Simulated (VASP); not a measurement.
# Ge (Fd-3m) in VASP: single point with PBE

Aim: the single point of Ge with PBE.

Program: VASP 6.6.1. These are calculated values, not measurements. Logs are shortened: lines on timing, memory, paths and dates and some standing lists are left out, and cuts for length are marked.

## (1) The cell of the first run

The structure is cubic, space group Fd-3m (No. 227). The conventional cell has a = 5.762 Å, b = 5.762 Å, c = 5.762 Å, α = 90.00°, β = 90.00°, γ = 90.00°. Ge (site symmetry -43m) has 4 Ge at 2.49 Å within 3.3 Å.

## (2) Single point, PBE

The input, INCAR:

```
  PREC = Accurate
  ENCUT = 500
  EDIFF = 1E-6
  ISMEAR = 0
  SIGMA = 0.1
  LREAL = False
  LASPH = True
  NELM = 120
  ALGO = Normal
  ISIF = 2
  LWAVE = False
  LCHARG = False
  GGA = PE
  NBANDS = 21
  GGA_COMPAT = False
```

The input, KPOINTS:

```
Automatic mesh
0
Gamma
  12 12 12
```

The input, POSCAR:

```
Ge
1.0
    0.0000000000      2.8807770256      2.8807770256
    2.8807770256      0.0000000000      2.8807770256
    2.8807770256      2.8807770256      0.0000000000
Ge
2
Direct
    0.0000000000      0.0000000000      0.0000000000
    0.2500000000      0.2500000000      0.2500000000
```

Potentials or basis: VASP PAW PBE potentials, release 64 (Ge_d).

On the command line:

```console
> cat potpaw_PBE.64/Ge_d/POTCAR > POTCAR
> mpirun -np 1 vasp_std > vasp.out
```

OUTCAR:

```text
PREC = Accurate
   ENCUT = 500
   EDIFF = 1E-6
   ISMEAR = 0
   LREAL = False
   LASPH = True
   NELM = 120
   ISIF = 2
   GGA = PE

 ion  position               nearest neighbor table
   1  0.000  0.000  0.000-   2 2.49   2 2.49   2 2.49   2 2.49
   2  0.250  0.250  0.250-   1 2.49   1 2.49   1 2.49   1 2.49

  LATTYP: Found a face centered cubic cell.
 ALAT       =     5.7615540512

  Lattice vectors:

 A1 = (   0.0000000000,   2.8807770256,   2.8807770256)
 A2 = (   2.8807770256,   0.0000000000,   2.8807770256)
 A3 = (   2.8807770256,   2.8807770256,   0.0000000000)

Analysis of symmetry for initial positions (statically):
=====================================================================
 Subroutine PRICEL returns:
 Original cell was already a primitive cell.

 Routine SETGRP: Setting up the symmetry group for a
 face centered cubic supercell.

 Subroutine GETGRP returns: Found 48 space group operations
 (whereof 24 operations were pure point group operations)
 out of a pool of 48 trial point group operations.

The static configuration has the point symmetry T_d .
 The point group associated with its full space group is O_h .

Analysis of symmetry for dynamics (positions and initial velocities):
=====================================================================
 Subroutine PRICEL returns:
 Original cell was already a primitive cell.

 Routine SETGRP: Setting up the symmetry group for a
 face centered cubic supercell.

 Subroutine GETGRP returns: Found 48 space group operations
 (whereof 24 operations were pure point group operations)
 out of a pool of 48 trial point group operations.

The dynamic configuration has the point symmetry T_d .
 The point group associated with its full space group is O_h .

 Subroutine INISYM returns: Found 48 space group operations
 (whereof 24 operations are pure point group operations),
 and found     1 'primitive' translations

----------------------------------------------------------------------------------------

                                     Primitive cell

  volume of cell :      47.8144

  direct lattice vectors                    reciprocal lattice vectors
     0.000000000  2.880777026  2.880777026    -0.173564283  0.173564283  0.173564283
     2.880777026  0.000000000  2.880777026     0.173564283 -0.173564283  0.173564283
     2.880777026  2.880777026  0.000000000     0.173564283  0.173564283 -0.173564283

  length of vectors
     4.074033940  4.074033940  4.074033940     0.300622157  0.300622157  0.300622157

  position of ions in fractional coordinates (direct lattice)
[... 73 lines left out ...]
   ISPIN  =      1    spin polarized calculation?
   LNONCOLLINEAR =      F non collinear calculations
   LSORBIT =      F    spin-orbit coupling
   LASPH  =      T    aspherical Exc in radial PAW
   ENCUT  =  500.0 eV  36.75 Ry    6.06 a.u.   7.43  7.43  7.43*2*pi/ulx,y,z
   NELM   =    120;   NELMIN=  2; NELMDL= -5     # of ELM steps
   EDIFF  = 0.1E-05   stopping-criterion for ELM
   LREAL  =      F    real-space projection
   EDIFFG = 0.1E-04   stopping-criterion for IOM
   NSW    =      0    number of steps for IOM
   IBRION =     -1    ionic relax: 0-MD 1-quasi-New 2-CG
   NFREE  =      0    steps in history (QN), initial steepest desc. (CG)
   ISIF   =      2    stress and relaxation
   ISYM   =      2    0-nonsym 1-usesym 2-fastsym
   POTIM  = 0.5000    time-step for ionic-motion
   TEBEG  =    0.0;   TEEND  =   0.0 temperature during run
   PSTRESS=    0.0 pullay stress
   NELECT =      28.0000    total number of electrons
   NUPDOWN=      -1.0000    fix difference up-down
   EMIN   =  10.00;   EMAX   =-10.00  energy-range for DOS
   EFERMI =   0.00;   METHOD = LEGACY
   ISMEAR =     0;   SIGMA  =   0.10  broadening in eV -4-tet -1-fermi 0-gaus
   EFERMI_NEDOS =   21; number of points for ismear=-14 and -15
   IALGO  =     38    algorithm
   IMIX   =      4    mixing-type and parameters
     AMIX     =   0.40;   BMIX     =  1.00
     AMIX_MAG =   1.60;   BMIX_MAG =  1.00
  volume/ion in A,a.u.               =      23.91       161.33
  Fermi-wavevector in a.u.,A,eV,Ry     =   1.369645  2.588253 25.523524  1.875926
  Thomas-Fermi vector in A             =   2.495501
   LORBIT       =      0    0 simple, 1 ext, 2 COOP (PROOUT), +10 PAW based schemes
   GGA     = PE    functional components
   LHFCALC =     F    Hartree Fock is set to
   AEXX    =    0.0000 exact exchange contribution
   IVDW    =     0    specifies the selected vdW correction
   LEPSILON=     F    determine dielectric tensor
   LRPA    =     F    only Hartree local field effects (RPA)
 non-spin polarized calculation
 Gauss-broadening in eV      SIGMA  =   0.10
  energy-cutoff  :      500.00
  volume of cell :       47.81
 maximum number of plane-waves:      1243
 NGX is ok and might be reduce to    30

 number of electron      27.9999979 magnetization

 Free energy of the ion-electron system (eV)
  ---------------------------------------------------
  ext. energy  EPLUGINS =         0.00000000
  ---------------------------------------------------
  free energy    TOTEN  =        -9.03577307 eV

  energy without entropy =       -9.03532759  energy(sigma->0) =       -9.03555033

 E-fermi :   4.4544     XC(G=0):  -9.6690

 val. band max:        4.3209613019   @ k =   0.0833   0.0000   0.0000
 cond. band min:       4.4752797595   @ k =   0.0000   0.0000   0.0000
 fundamental gap:      0.1543184576
 Fermi energy:         4.4544215901

 k-point     1 :       0.0000    0.0000    0.0000
  band No.  band energies     occupation
      1     -20.2709      2.00000
      2     -20.2709      2.00000
      3     -20.2709      2.00000
      4     -20.2388      2.00000
      5     -20.2388      2.00000
      6     -20.0559      2.00000
[... 565 lines left out ...]
     20      13.9710      0.00000
     21      14.5845      0.00000

 [... further k-points ...]
[... 5 lines left out ...]
  --------------------------------------------------------------------------------------
  -------------------------------------------------------------------------------------
  Total       -0.0350615     -0.0350615     -0.0350615      0.0000000      0.0000000     -0.0000000
  in kB       -1.1748488     -1.1748488     -1.1748488      0.0000000      0.0000000     -0.0000000
  external PRESSURE =      -1.1748488 kB  Pullay stress =       0.0000000 kB

 VOLUME and BASIS-vectors are now :
 -----------------------------------------------------------------------------
  energy-cutoff  :      500.00
  volume of cell :       47.81
      direct lattice vectors                 reciprocal lattice vectors
     0.000000000  2.880777026  2.880777026    -0.173564283  0.173564283  0.173564283
     2.880777026  0.000000000  2.880777026     0.173564283 -0.173564283  0.173564283
     2.880777026  2.880777026  0.000000000     0.173564283  0.173564283 -0.173564283

 POSITION                                       TOTAL-FORCE (eV/Angst)
 -----------------------------------------------------------------------------------
      0.00000      0.00000      0.00000         0.000000      0.000000      0.000000
      1.44039      1.44039      1.44039        -0.000000     -0.000000     -0.000000
 -----------------------------------------------------------------------------------
    total drift:                                0.000000      0.000000      0.000000

  FREE ENERGIE OF THE ION-ELECTRON SYSTEM (eV)
  ---------------------------------------------------
  free  energy   TOTEN  =        -9.0357730687 eV

  energy  without entropy=       -9.0353275898  energy(sigma->0) =       -9.03555033
```

stdout:

```text
POSCAR found type information on POSCAR Ge
 POSCAR found :  1 types and       2 ions
 scaLAPACK will be used
 LDA part: xc-table for (Slater+PW92), standard interpolation
 POSCAR, INCAR and KPOINTS ok, starting setup
 FFT: planning ... GRIDC
 FFT: planning ... GRID_SOFT
 FFT: planning ... GRID
 WAVECAR not read
 entering main loop
```

It took 48 s on 1 thread of Intel Xeon (Emerald Rapids), shared host; peak memory 0.2 GiB.

Results:

* Free energy: -9.0358 eV
* Pressure: -0.1 GPa
* Band gap on the k mesh: zero (filled and empty bands touch)

Caveat: semilocal functionals underestimate gaps, and a narrow one can read as zero.

The gap in the log of VASP goes by the Fermi energy; the results here count the filled bands.